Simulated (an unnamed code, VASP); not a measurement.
One calculation of HfC, two programs

```
Hf C
1.0
     0.00000    2.32500    2.32500
     2.32500    0.00000    2.32500
     2.32500    2.32500    0.00000
Hf C
1 1
Cartesian
  2.3250 2.3250 2.3250
  0.0000 0.0000 0.0000
```

Alike in both runs: functional LDA; k mesh 6 × 6 × 6; occupations fermi-dirac, width 0.05 eV; no spin polarisation.

|  | VASP | unnamed code |
| --- | --- | --- |
| version | VASP 6.6.1 | unnamed code |
| potentials or method | VASP PAW LDA potentials, release 64 (Hf_pv, C) | unnamed-code PAW |
| plane-wave cutoff (eV) | 520 | 420 |
| valence electrons in the cell | 14 | 30 |
| task | single point | projected density of states |

```csv
,VASP,unnamed code,unnamed code less VASP
gap on the k mesh at the Fermi level (eV),none,none,-
pressure (GPa),-11.5,-11.8,-0.27
```

LDA's correlation is that of Perdew and Zunger in VASP and of Perdew and Wang (1992) in the unnamed code. A gap of «none» marks a metal or a gap that the smearing closes. VASP's potentials hold 14 valence electrons a cell and the unnamed code's 30, so a difference there can come from the potentials and not from the codes.

The k mesh is coarse, so the values compare programs but aren't converged. Neither program's run includes spin-orbit coupling.

Run times:

- unnamed code: 1.4 s of wall time on 2 threads of an Arm Neoverse V1, started by `dft run input.yaml --threads 2 --pin off --max-ram 5632MiB --backend cpu --events-out ev --progress --plain --runs-dir out`.

Each run was timed once on a shared host, so it is rough. A run may also have computed things that aren't shown. The unnamed code was a development build. These times show the scale of the cost.
